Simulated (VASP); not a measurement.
# MgB2 (P6/mmm) in VASP: single point with r2SCAN

Aim: the single point of MgB2 with r2SCAN.

All numbers are computed with VASP 6.6.1; they aren't measurements. Logs are shortened: lines on timing, memory, paths and dates and some standing lists are left out, and cuts for length are marked.

## Step 1: The cell of the first run

Symmetry: P6/mmm, No. 191, hexagonal system. The conventional cell has a = 3.069 Å, b = 3.069 Å, c = 3.512 Å, α = 90.00°, β = 90.00°, γ = 120.00°. Mg (site symmetry 6/mmm) has 12 B at 2.49 Å and 6 Mg at 3.07 Å within 3.3 Å. B (site symmetry -6m2) has 3 B at 1.77 Å and 6 Mg at 2.49 Å within 2.5 Å.

## Step 2: Single point, r2SCAN

File POSCAR:

```
MgB2
1.0
    3.0685611406      0.0000000000      0.0000000000
   -1.5342805703      2.6574519008      0.0000000000
    0.0000000000      0.0000000000      3.5116167897
Mg B
1 2
Direct
    0.0000000000      0.0000000000      0.0000000000
    0.3333333333      0.6666666667      0.5000000000
    0.6666666667      0.3333333333      0.5000000000
```

File INCAR.step1:

```
SYSTEM = MgB2
ALGO     = Normal         ! electronic algorithm
EDIFF    = 1E-4           ! SCF threshold, eV
ENCUT    = 520            ! plane-wave cutoff, eV
GGA      = PE             ! functional
ISMEAR   = 0              ! smearing method
LASPH    = .TRUE.         ! aspherical terms in the spheres
LCHARG   = .FALSE.        ! write CHGCAR
LREAL    = .FALSE.        ! projectors in reciprocal space
LWAVE    = .TRUE.         ! write WAVECAR
NBANDS   = 11             ! bands
NELM     = 60             ! most SCF steps
PREC     = Accurate       ! precision mode
SIGMA    = 0.1            ! smearing width, eV
```

File INCAR.step2:

```
SYSTEM = MgB2
ALGO     = Normal         ! electronic algorithm
EDIFF    = 1E-6           ! SCF threshold, eV
ENCUT    = 520            ! plane-wave cutoff, eV
ISIF     = 2              ! what is computed and relaxed
ISMEAR   = 0              ! smearing method
ISTART   = 1            
LASPH    = .TRUE.         ! aspherical terms in the spheres
LCHARG   = .FALSE.        ! write CHGCAR
LMIXTAU  = .TRUE.       
LREAL    = .FALSE.        ! projectors in reciprocal space
LWAVE    = .FALSE.        ! write WAVECAR
METAGGA  = R2SCAN         ! meta-GGA
NBANDS   = 11             ! bands
NELM     = 60             ! most SCF steps
PREC     = Accurate       ! precision mode
SIGMA    = 0.1            ! smearing width, eV
```

File KPOINTS:

```
k-points
0
G
  24 24 18
  0 0 0
```

Potentials or basis: VASP PAW PBE potentials, release 64 (Mg, B).

Run with:

```sh
$ cat potpaw_PBE.64/Mg/POTCAR potpaw_PBE.64/B/POTCAR > POTCAR
$ cp INCAR.step1 INCAR
$ mpirun -np 1 vasp_std > vasp.out
$ cp INCAR.step2 INCAR
$ mpirun -np 1 vasp_std > vasp.out
```

OUTCAR:

```text
SYSTEM = MgB2
   EDIFF = 1E-6
   ENCUT = 520
   ISIF = 2
   ISMEAR = 0
   ISTART = 1
   LASPH = .TRUE.
   LREAL = .FALSE.
   METAGGA = R2SCAN
   NELM = 60
   PREC = Accurate

 ion  position               nearest neighbor table
   1  0.000  0.000  0.000-   2 2.49   3 2.49   2 2.49   3 2.49   2 2.49   2 2.49   3 2.49   3 2.49
                             3 2.49   3 2.49   2 2.49   2 2.49
   2  0.333  0.667  0.500-   3 1.77   3 1.77   3 1.77   1 2.49   1 2.49   1 2.49   1 2.49   1 2.49
                             1 2.49
   3  0.667  0.333  0.500-   2 1.77   2 1.77   2 1.77   1 2.49   1 2.49   1 2.49   1 2.49   1 2.49
                             1 2.49

  LATTYP: Found a hexagonal cell.
 ALAT       =     3.0685611406
 C/A-ratio  =     1.1443854721

  Lattice vectors:

 A1 = (   3.0685611406,   0.0000000000,   0.0000000000)
 A2 = (  -1.5342805703,   2.6574519008,   0.0000000000)
 A3 = (   0.0000000000,   0.0000000000,   3.5116167897)

Analysis of symmetry for initial positions (statically):
=====================================================================
 Subroutine PRICEL returns:
 Original cell was already a primitive cell.

 Routine SETGRP: Setting up the symmetry group for a
 hexagonal supercell.

 Subroutine GETGRP returns: Found 24 space group operations
 (whereof 24 operations were pure point group operations)
 out of a pool of 24 trial point group operations.

The static configuration has the point symmetry D_6h.

Analysis of symmetry for dynamics (positions and initial velocities):
=====================================================================
 Subroutine PRICEL returns:
 Original cell was already a primitive cell.

 Routine SETGRP: Setting up the symmetry group for a
 hexagonal supercell.

 Subroutine GETGRP returns: Found 24 space group operations
 (whereof 24 operations were pure point group operations)
 out of a pool of 24 trial point group operations.

The dynamic configuration has the point symmetry D_6h.

 Subroutine INISYM returns: Found 24 space group operations
 (whereof 24 operations are pure point group operations),
 and found     1 'primitive' translations

----------------------------------------------------------------------------------------

                                     Primitive cell

  volume of cell :      28.6357

  direct lattice vectors                    reciprocal lattice vectors
     3.068561141  0.000000000  0.000000000     0.325885636  0.188150160  0.000000000
    -1.534280570  2.657451901  0.000000000     0.000000000  0.376300320  0.000000000
     0.000000000  0.000000000  3.511616790     0.000000000  0.000000000  0.284769113

  length of vectors
     3.068561141  3.068561141  3.511616790     0.376300320  0.376300320  0.284769113

  position of ions in fractional coordinates (direct lattice)
     0.000000000  0.000000000  0.000000000
     0.333333333  0.666666667  0.500000000
     0.666666667  0.333333333  0.500000000

  ion indices of the primitive-cell ions
   primitive index   ion index
                 1           1
                 2           2
                 3           3

----------------------------------------------------------------------------------------

 KPOINTS: k-points

Automatic generation of k-mesh.
 Grid dimensions read from file:
 generate k-points for:   24   24   18

 Generating k-lattice:

  Cartesian coordinates                     Fractional coordinates (reciprocal lattice)
     0.013578568  0.007839590  0.000000000     0.041666667  0.000000000  0.000000000
     0.000000000  0.015679180  0.000000000     0.000000000  0.041666667  0.000000000
     0.000000000  0.000000000  0.015820506     0.000000000  0.000000000  0.055555556

  Length of vectors
     0.015679180  0.015679180  0.015820506

  Shift w.r.t. Gamma in fractional coordinates (k-lattice)
     0.000000000  0.000000000  0.000000000

 Subroutine IBZKPT returns following result:
 ===========================================

 Found    610 irreducible k-points:

 Following reciprocal coordinates:
            Coordinates               Weight
  0.000000  0.000000  0.000000      1.000000
  0.041667 -0.000000  0.000000      6.000000
  0.083333 -0.000000  0.000000      6.000000
  0.125000  0.000000  0.000000      6.000000
  0.166667 -0.000000  0.000000      6.000000
  0.208333 -0.000000  0.000000      6.000000
[... 16 lines left out ...]
  0.416667  0.041667  0.000000     12.000000
  0.458333  0.041667  0.000000     12.000000
 [... further k-points ...]
   k-points           NKPTS =    610   k-points in BZ     NKDIM =    610   number of bands    NBANDS=     11
   number of dos      NEDOS =    301   number of ions     NIONS =      3
   total plane-waves  NPLWV =  16128
   dimension x,y,z NGX =    24 NGY =   24 NGZ =   28
   dimension x,y,z NGXF=    48 NGYF=   48 NGZF=   56
   ions per type =               1   2
   NGX,Y,Z   is equivalent  to a cutoff of  13.00, 13.00, 13.26 a.u.
   NGXF,Y,Z  is equivalent  to a cutoff of  26.01, 26.01, 26.51 a.u.
 SYSTEM =  MgB2
   PREC   = accura    normal or accurate (medium, high low for compatibility)
   ISTART =      1    job   : 0-new  1-cont  2-samecut
   ICHARG =      0    charge: 1-file 2-atom 10-const
   ISPIN  =      1    spin polarized calculation?
   LNONCOLLINEAR =      F non collinear calculations
   LSORBIT =      F    spin-orbit coupling
   LASPH  =      T    aspherical Exc in radial PAW
   ENCUT  =  520.0 eV  38.22 Ry    6.18 a.u.   5.71  5.71  6.53*2*pi/ulx,y,z
   NELM   =     60;   NELMIN=  2; NELMDL=  0     # of ELM steps
   EDIFF  = 0.1E-05   stopping-criterion for ELM
   LREAL  =      F    real-space projection
   EDIFFG = 0.1E-04   stopping-criterion for IOM
   NSW    =      0    number of steps for IOM
   IBRION =     -1    ionic relax: 0-MD 1-quasi-New 2-CG
   NFREE  =      0    steps in history (QN), initial steepest desc. (CG)
   ISIF   =      2    stress and relaxation
   ISYM   =      2    0-nonsym 1-usesym 2-fastsym
   POTIM  = 0.5000    time-step for ionic-motion
   TEBEG  =    0.0;   TEEND  =   0.0 temperature during run
   PSTRESS=    0.0 pullay stress
   NELECT =       8.0000    total number of electrons
   NUPDOWN=      -1.0000    fix difference up-down
   EMIN   =  10.00;   EMAX   =-10.00  energy-range for DOS
   EFERMI =   0.00;   METHOD = LEGACY
   ISMEAR =     0;   SIGMA  =   0.10  broadening in eV -4-tet -1-fermi 0-gaus
   EFERMI_NEDOS =   21; number of points for ismear=-14 and -15
   IALGO  =     38    algorithm
   IMIX   =      4    mixing-type and parameters
     AMIX     =   0.40;   BMIX     =  1.00
     AMIX_MAG =   1.60;   BMIX_MAG =  1.00
  volume/ion in A,a.u.               =       9.55        64.41
  Fermi-wavevector in a.u.,A,eV,Ry     =   1.070210  2.022404 15.583429  1.145350
  Thomas-Fermi vector in A             =   2.205913
   LORBIT       =      0    0 simple, 1 ext, 2 COOP (PROOUT), +10 PAW based schemes
   METAGGA = R2SCAN    functional components
   LHFCALC =     F    Hartree Fock is set to
   AEXX    =    0.0000 exact exchange contribution
   IVDW    =     0    specifies the selected vdW correction
   LEPSILON=     F    determine dielectric tensor
   LRPA    =     F    only Hartree local field effects (RPA)
 non-spin polarized calculation
 Gauss-broadening in eV      SIGMA  =   0.10
  energy-cutoff  :      520.00
  volume of cell :       28.64
 maximum number of plane-waves:       787
 NGX is ok and might be reduce to    24
   NGX = 11   NGY = 11   NGZ = 13

 number of electron       8.0000000 magnetization

 Free energy of the ion-electron system (eV)
  ---------------------------------------------------
  ext. energy  EPLUGINS =         0.00000000
  ---------------------------------------------------
  free energy    TOTEN  =       -19.40610257 eV

  energy without entropy =      -19.40332690  energy(sigma->0) =      -19.40471474

 E-fermi :   5.3772     XC(G=0): -11.5845

 val. band max:        5.3745402144   @ k =   0.3333   0.2083   0.3333
 cond. band min:       5.3792048382   @ k =   0.0833   0.0417   0.2222
 fundamental gap:      0.0046646238
 Fermi energy:         5.3771731979

 k-point     1 :       0.0000    0.0000    0.0000
  band No.  band energies     occupation
      1      -7.9305      2.00000
      2       2.1944      2.00000
      3       5.7826      0.00000
      4       5.7826      0.00000
      5       7.3452      0.00000
      6      12.0765      0.00000
      7      12.0765      0.00000
      8      14.0415      0.00000
      9      16.3111      0.00000
     10      19.3814      0.00000
     11      22.7581      0.00000

 k-point     2 :       0.0417   -0.0000    0.0000
  band No.  band energies     occupation
      1      -7.8984      2.00000
      2       2.2259      2.00000
      3       5.6050      0.00127
      4       5.6995      0.00001
      5       7.3718      0.00000
      6      12.0773      0.00000
      7      12.2259      0.00000
      8      14.1146      0.00000
      9      16.1824      0.00000
     10      19.5385      0.00000
     11      22.5940      0.00000

 k-point     3 :       0.0833   -0.0000    0.0000
  band No.  band energies     occupation
      1      -7.8021      2.00000
      2       2.3203      2.00000
      3       5.1145      1.99980
      4       5.4732      0.17460
      5       7.4551      0.00000
      6      12.0329      0.00000
      7      12.6501      0.00000
      8      14.3461      0.00000
      9      15.8103      0.00000
     10      19.9876      0.00000
     11      22.1605      0.00000
[... 267 lines left out ...]
 k-point    23 :       0.4167    0.0417    0.0000
  band No.  band energies     occupation
      1      -4.4997      2.00000
      2      -2.1524      2.00000
      3       2.9577      2.00000
      4       5.2655      1.88560
      5       9.1174      0.00000
      6       9.6409      0.00000
      7      11.0613      0.00000
      8      13.7123      0.00000
      9      18.5652      0.00000
     10      19.9881      0.00000
     11      21.0161      0.00000

 k-point    24 :       0.4583    0.0417    0.0000
  band No.  band energies     occupation
      1      -3.9489      2.00000
      2      -2.8052      2.00000
      3       2.8965      2.00000
      4       5.5469      0.01637
      5       8.7267      0.00000
      6       9.7122      0.00000
      7      11.1817      0.00000
      8      13.4328      0.00000
      9      18.4863      0.00000
     10      20.0754      0.00000
     11      20.9296      0.00000

 [... further k-points ...]
[... 5 lines left out ...]
  --------------------------------------------------------------------------------------
  -------------------------------------------------------------------------------------
  Total       -0.0515585     -0.0515585     -0.1160683     -0.0000000      0.0000000      0.0000000
  in kB       -2.8847219     -2.8847219     -6.4940664     -0.0000000      0.0000000      0.0000000
  external PRESSURE =      -4.0878367 kB  Pullay stress =       0.0000000 kB

 VOLUME and BASIS-vectors are now :
 -----------------------------------------------------------------------------
  energy-cutoff  :      520.00
  volume of cell :       28.64
      direct lattice vectors                 reciprocal lattice vectors
     3.068561141  0.000000000  0.000000000     0.325885636  0.188150160  0.000000000
    -1.534280570  2.657451901  0.000000000     0.000000000  0.376300320  0.000000000
     0.000000000  0.000000000  3.511616790     0.000000000  0.000000000  0.284769113

 POSITION                                       TOTAL-FORCE (eV/Angst)
 -----------------------------------------------------------------------------------
      0.00000      0.00000      0.00000         0.000000      0.000000      0.000000
     -0.00000      1.77163      1.75581        -0.000000      0.000000      0.000000
      1.53428      0.88582      1.75581         0.000000     -0.000000      0.000000
 -----------------------------------------------------------------------------------
    total drift:                                0.000000     -0.000000      0.000000

  FREE ENERGIE OF THE ION-ELECTRON SYSTEM (eV)
  ---------------------------------------------------
  free  energy   TOTEN  =       -19.4061025714 eV

  energy  without entropy=      -19.4033269046  energy(sigma->0) =      -19.40471474
```

Run time: 2.9 min. Hardware: 1 thread of Intel Xeon 6975P-C (Granite Rapids), shared host; peak memory 0.32 GiB.

What came out:

```
Free energy            : -19.4061 eV
Pressure               : -0.4 GPa
Band gap on the k mesh : zero (bands 4 and 5 overlap by 4.01 eV)
```

Stress tensor (GPa, compression positive):
```
-0.29  0.00  0.00
 0.00 -0.29  0.00
 0.00  0.00 -0.65
```

Caveat: the PAW data sets were made with another functional, which shifts forces and pressure a little.
